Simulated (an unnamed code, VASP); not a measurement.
One calculation of RbBr, two programs

Contents of INCAR:

```
ALGO = Normal
EDIFF = 1E-6
ENCUT = 500
GGA_COMPAT = F
ISIF = 2
ISMEAR = -1
LASPH = T
LCHARG = F
LREAL = F
LWAVE = F
NBANDS = 15
NELM = 120
PREC = Accurate
SIGMA = 0.05
```

File KPOINTS:

```
k-points
0
Gamma
  7 7 7
```

File POSCAR:

```
RbBr
1.0
    0.0000000000      3.4496960257      3.4496960257
    3.4496960257      0.0000000000      3.4496960257
    3.4496960257      3.4496960257      0.0000000000
Rb Br
1 1
Direct
    0.0000000000      0.0000000000      0.0000000000
    0.5000000000      0.5000000000      0.5000000000
```

input.yaml

```yaml
crystal:
  lattice:
    - [0.0, 3.4496960257, 3.4496960257]
    - [3.4496960257, 0.0, 3.4496960257]
    - [3.4496960257, 3.4496960257, 0.0]
  atoms:
    - { symbol: Rb, position: [0.0, 0.0, 0.0] }
    - { symbol: Br, position: [0.5, 0.5, 0.5] }
hamiltonian:
  xc: lda
  pseudopotentials: { kind: paw }
kpoints:
  mp_grid: { grid: [7, 7, 7] }
scf:
  occupations: { method: fermi_dirac, width: 0.05 }
output:
  forces: true
  stress: true
  eigenvalues: true
```

Alike in both runs: task single point; functional LDA; k mesh 7 × 7 × 7; occupations fermi-dirac, width 0.05 eV; no spin polarisation.

```csv
,VASP,unnamed code
version,VASP 6.6.1,unnamed code
potentials or method,"VASP PAW LDA potentials, release 64 (Rb_sv, Br)",unnamed-code PAW
plane-wave cutoff (eV),500,420
valence electrons in the cell,16,16
```

The unnamed code gave:

* gap on the k mesh at the Fermi level (eV): 3.90
* least direct gap on the mesh (eV): 3.90
* pressure (GPa): -1.4

**Question.** What did VASP give for the same quantities?

**Answer.** gap on the k mesh at the Fermi level (eV): 3.91; least direct gap on the mesh (eV): 3.91; pressure (GPa): -1.4.

LDA's correlation is that of Perdew and Zunger in VASP and of Perdew and Wang (1992) in the unnamed code.

Noted on the unnamed code's run: odd divisions of the mesh miss points on the zone boundary, where band edges often lie, so the gap on the mesh can be too wide.

How long it took:

- unnamed code: 1.2 s of wall time on 1 thread of an Intel Xeon at 2.3 GHz, started by `dft run input.yaml --threads 1 --pin off --max-ram 3584MiB --backend cpu --events-out ev --progress --plain --runs-dir out`.

Each time is that of a single run on a shared host, so it is rough. A run may also have computed things that aren't shown. The unnamed code was a development build.
